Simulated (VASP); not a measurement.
Input of a VASP 6.6.1 run:

Contents of INCAR:

```
SYSTEM = As
PREC = Accurate
ENCUT = 520
EDIFF = 1E-7
ISMEAR = -1
SIGMA = 0.1
LREAL = .False.
LASPH = .True.
NELM = 100
ALGO = Normal
ISIF = 2
LWAVE = .False.
LCHARG = .False.
GGA = PE
NBANDS = 14
```

Contents of KPOINTS:

```
regular mesh
0
Gamma
  10 10 15
  0 0 0
```

Contents of POSCAR:

```
As
1.0
    5.0378003210      0.0000000000      0.0000000000
   -2.5189001605      4.3628630572      0.0000000000
    0.0000000000      0.0000000000      2.9365944252
As
3
Direct
    1.0000000000      1.0000000000      0.0000000000
    0.3333333333      0.6666666667      0.5000000000
    0.6666666667      0.3333333333      0.5000000000
```

Potentials or basis: VASP PAW PBE potentials, release 64 (As).

Run with:

```sh
$ cat potpaw_PBE.64/As/POTCAR > POTCAR
$ mpirun -np 1 vasp_std > vasp.out
```

**Question.** Estimate the band gap on the k mesh.

**Answer.** Zero (an odd number of electrons rules out a gap without spin polarisation).

**Question.** Predict the pressure.

**Answer.** -7.0 GPa.

Stress tensor (GPa, compression positive):
```
-6.79  0.00  0.00
 0.00 -6.79  0.00
 0.00  0.00 -7.37
```

Caveat: the cell stands under tension; an odd number of electrons without spin polarisation forces a metal; a magnetic or distorted state may lie lower.

The PBE single point behind this (3 atoms in its input) took 28 s of wall time on one MPI rank of Intel Xeon 6975P-C (Granite Rapids). The host was shared with other jobs, which can slow a run.
